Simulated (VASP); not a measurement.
# Ca (Cmcm) in VASP: further runs, part 2 of 2

VASP 6.6.1. The steps go on from the part before.

## (3) Relaxation of cell and atoms, PBEsol+D4, target pressure 5 GPa, at which the enthalpy is minimised

This run uses another cell than the first one, of 43.57 Å³/atom.

INCAR

```
PREC = Accurate
ENCUT = 500
EDIFF = 1E-7
ISMEAR = 0
SIGMA = 0.1
LREAL = False
LASPH = True
NELM = 120
ALGO = Normal
ISIF = 3
LWAVE = False
LCHARG = False
GGA = PS
IVDW = 13
IBRION = 2
NSW = 80
EDIFFG = -0.01
PSTRESS = 50.0
GGA_COMPAT = False
NELMIN = 4
```

KPOINTS

```
regular mesh
0
Gamma
  5 5 3
```

POSCAR

```
Ca
1.0
    1.9712760000     -3.3954900000      0.0000000000
    1.9712760000      3.3954900000      0.0000000000
    0.0000000000      0.0000000000      6.5091120000
Ca
2
Direct
    0.8355870000      0.1644130000      0.2500000000
    0.1644130000      0.8355870000      0.7500000000
```

Potentials or basis: VASP PAW PBE potentials, release 64 (Ca_sv).

Run with:

```console
$ cat potpaw_PBE.64/Ca_sv/POTCAR > POTCAR
$ mpirun -np 1 vasp_std > vasp.out
```

OUTCAR:

```text
PREC = Accurate
   ENCUT = 500
   EDIFF = 1E-7
   ISMEAR = 0
   LREAL = False
   LASPH = True
   NELM = 120
   ISIF = 3
   GGA = PS
   IVDW = 13
   IBRION = 2
   NSW = 80
   EDIFFG = -0.01
   PSTRESS = 50.0
   NELMIN = 4

 ion  position               nearest neighbor table
   1  0.836  0.164  0.250-
   2  0.164  0.836  0.750-

  LATTYP: Found a base centered orthorhombic cell.
 ALAT       =     3.9425520000
 B/A-ratio  =     1.7224833052
 C/A-ratio  =     1.6509895114

  Lattice vectors:

 A1 = (   1.9712760000,  -3.3954900000,   0.0000000000)
 A2 = (   1.9712760000,   3.3954900000,   0.0000000000)
 A3 = (   0.0000000000,   0.0000000000,   6.5091120000)

[... 166 lines left out ...]
  ---------------------------------------------------
  ext. energy  EPLUGINS =         0.00000000
  ---------------------------------------------------
  free energy    TOTEN  =        -4.25677796 eV

  energy without entropy =       -4.24607599  energy(sigma->0) =       -4.25142697

------------------------ aborting loop because EDIFF is reached ----------------------------------------

  DFT-D4 for vdW energy calculation

  Edisp (eV):   -0.19321
[... 285 lines left out ...]
--------------------------------------- Ionic step        8  -------------------------------------------

 number of electron      20.0000001 magnetization

 Free energy of the ion-electron system (eV)
  ---------------------------------------------------
  ext. energy  EPLUGINS =         0.00000000
  ---------------------------------------------------
  free energy    TOTEN  =        -4.04178122 eV

  energy without entropy =       -4.02378333  energy(sigma->0) =       -4.03278227

 E-fermi :   2.9573     XC(G=0):  -8.6272

 val. band max:        2.9572072940   @ k =  -0.4000   0.4000   0.0000
 cond. band min:       2.9727670562   @ k =   0.2000   0.2000   0.0000
 fundamental gap:      0.0155597622
 Fermi energy:         2.9572702121

 k-point     1 :       0.0000    0.0000    0.0000
  band No.  band energies     occupation
      1     -38.3375      2.00000
      2     -38.2968      2.00000
      3     -19.5933      2.00000
      4     -19.3158      2.00000
      5     -19.3103      2.00000
      6     -19.2729      2.00000
      7     -19.2711      2.00000
      8     -19.2660      2.00000
      9      -1.5093      2.00000
     10       1.7742      2.00000
     11       3.0168      0.39988
     12       5.4952      0.00000
     13       5.5413      0.00000
     14       5.5927      0.00000
[... 324 lines left out ...]
  energy  without entropy=       -4.1397264207  energy(sigma->0) =       -4.14872536

  enthalpy is  TOTEN    =        -2.0942178243 eV   P V=        2.0635064849

 reached required accuracy - stopping structural energy minimisation
```

OSZICAR:

```text
N       E                     dE             d eps       ncg     rms          rms(c)
DAV:   1     0.167107657846E+03    0.16711E+03   -0.10139E+04   504   0.125E+03
DAV:   2     0.503575095397E+01   -0.16207E+03   -0.16072E+03   546   0.359E+02
DAV:   3    -0.387058664459E+01   -0.89063E+01   -0.87626E+01   996   0.616E+01
[... 79 lines left out ...]
DAV:   4    -0.404175327145E+01   -0.98148E-06   -0.22735E-04   710   0.132E-01    0.164E-02
DAV:   5    -0.404177742405E+01   -0.24153E-04   -0.22693E-05   848   0.230E-02    0.984E-03
DAV:   6    -0.404178147096E+01   -0.40469E-05   -0.60702E-06   666   0.218E-02    0.398E-04
DAV:   7    -0.404178118314E+01    0.28781E-06   -0.22684E-07   462   0.298E-03    0.261E-04
DAV:   8    -0.404178121547E+01   -0.32324E-07   -0.17391E-08   252   0.119E-03
   8 F= -.20942178E+01 E0= -.20852189E+01  d E =-.174960E-03
```

It took 2 min on 1 thread of Intel Xeon 8481C, shared host; peak memory 0.21 GiB.

Results:

```yaml
Free_energy: -4.1577 eV
Relaxed_volume: 33.06 Å³/atom
Relaxed_cell: a = 3.592 Å, b = 3.592 Å, c = 5.927 Å, α = 90.00°, β = 90.00°, γ = 120.18°
Space_group_after_relaxing_to_0.1_Å: P6_3/mmc (No. 194)
Energy_change_on_relaxing_the_run_minimises_the_enthalpy: +146.1 meV/atom
Ionic_steps: 8
Pressure_after_relaxing: 5.0 GPa
Largest_force_after_relaxing: 0.003 eV/Å
Band_gap_on_the_k_mesh: zero (bands 10 and 11 overlap by 0.04 eV)
Dispersion_energy_per_atom: -0.058 eV
```

Forces on the atoms (eV/Å):
```
Ca   0.000  0.003  0.000
Ca   0.000 -0.003  0.000
```

Step by step:
| step | energy change (eV) | largest force (eV/Å) | pressure (GPa) | volume (Å³) |
| --- | --- | --- | --- | --- |
| 1 | 0.0000 | 0.0164 | -1.36 | 87.14 |
| 2 | 0.2634 | 0.0117 | 4.58 | 67.10 |
| 3 | 0.2930 | 0.0112 | 5.01 | 66.10 |
| 4 | 0.2812 | 0.0114 | 4.84 | 66.49 |
| 5 | 0.2813 | 0.0079 | 4.84 | 66.48 |
| 6 | 0.2815 | 0.0031 | 4.84 | 66.47 |
| 7 | 0.2867 | 0.0030 | 4.92 | 66.30 |
| 8 | 0.2923 | 0.0030 | 5.00 | 66.12 |

Final structure:
```xyz
2
Lattice="1.7914 -3.1140 0.0000 1.7914 3.1140 0.0000 0.0000 0.0000 5.9267" Properties=species:S:1:pos:R:3 pbc="T T T"
Ca    1.7914   -2.0879    1.4817
Ca    1.7914    2.0879    4.4450
```

Caveat: the k points lie up to 0.40 Å⁻¹ apart in the final cell; the cell is relaxed towards a set pressure, so the run minimises the enthalpy, not the energy; the volume moved by over 15 % at a fixed basis, so the end points are rough; the PAW data sets were made with another functional, which shifts forces and pressure a little.

The gap in the log of VASP goes by the Fermi energy; the results here count the filled bands.